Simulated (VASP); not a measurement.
Ga3Sb3H8, 14 atoms in the cell. The cell holds a wire or tube with vacuum around it, 14 atoms: a = 16.200 Å, b = 15.900 Å, c = 4.394 Å, α = 90.00°, β = 90.00°, γ = 90.00°. 

* Program: VASP 6.6.1
* Task: single point
* Functional: PBE
* Potentials or basis: VASP PAW PBE potentials, release 64 (Ga_d, Sb, H)
* Cutoff: 520 eV
* k mesh: 1 × 1 × 12
* Occupations: gaussian, width 0.05 eV
* Spin: no spin polarisation
* Dipole correction: no
* Further INCAR settings: ALGO = Normal; EDIFF = 1e-06; NBANDS = 44

Potentials or basis: VASP PAW PBE potentials, release 64 (Ga_d, Sb, H).

Run with:

```sh
$ cat potpaw_PBE.64/Ga_d/POTCAR potpaw_PBE.64/Sb/POTCAR potpaw_PBE.64/H/POTCAR > POTCAR
$ mpirun -np 1 vasp_std > vasp.out
```

Hardware: 1 thread of AMD EPYC 9R45 96-Core Processor (Zen 5) (shared host).

Problem. How long does it take, and how much memory?

Solution. It took 5.7 min on 1 thread of AMD EPYC 9R45 96-Core Processor (Zen 5) (shared host), peak memory 1.1 GiB. Counts: scf iterations 25, k points 7.
